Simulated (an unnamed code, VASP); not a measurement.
## CoSi3Ni2 in VASP and in the unnamed code

```
CELL_PARAMETERS angstrom
3.18443 0.00000 0.00000
0.00000 9.21146 0.00000
0.00000 0.00000 4.72868
ATOMIC_POSITIONS crystal
Co 0.50000 0.50000 0.33840
Co 0.00000 0.00000 0.66160
Si 0.50000 0.83967 0.84352
Si 0.50000 0.16033 0.84352
Si 0.50000 0.50000 0.83706
Si 0.00000 0.66033 0.15648
Si 0.00000 0.00000 0.16294
Si 0.00000 0.33967 0.15648
Ni 0.50000 0.82776 0.33823
Ni 0.50000 0.17224 0.33823
Ni 0.00000 0.67224 0.66177
Ni 0.00000 0.32776 0.66177
```

Alike in both runs: task single point; functional PBE; k mesh 12 × 4 × 8; occupations gaussian, width 0.1 eV; no spin polarisation.

|  | VASP | unnamed code |
| --- | --- | --- |
| version | VASP 6.6.1 | unnamed code |
| potentials or method | VASP PAW PBE potentials, release 64 (Co, Si, Ni) | scalar-relativistic, plane waves, PAW |
| plane-wave cutoff (eV) | 520 | 420 |
| valence electrons in the cell | 82 | 130 |

The unnamed code gave:

* gap on the k mesh at the Fermi level (eV): none
* pressure (GPa): 0.0
* traceless stress, the component that is largest in VASP (GPa): 0.00
* rms of the force components (eV/Å): 0.000

Estimate VASP's values.

gap on the k mesh at the Fermi level (eV): none; pressure (GPa): 0.0; traceless stress, the component that is largest in VASP (GPa): 0.09; rms of the force components (eV/Å): 0.005.

Atom by atom the forces differ by 0.005 eV/Å (rms over components). A gap of «none» marks a metal or a gap that the smearing closes. VASP's potentials hold 82 valence electrons a cell and the unnamed code's 130, so a difference there can come from the potentials and not from the codes.

Time and hardware:

- unnamed code: 76 s of wall time on 4 threads of an Intel Xeon at 2.7 GHz, started by `dft run input.yaml --threads 4 --pin off --max-ram 8192MiB --backend cpu --events-out ev --progress --plain --runs-dir out`.

Each time is that of a single run on a host shared with other jobs, which can slow it. A run may also have computed things that aren't shown. The unnamed code was a development build.
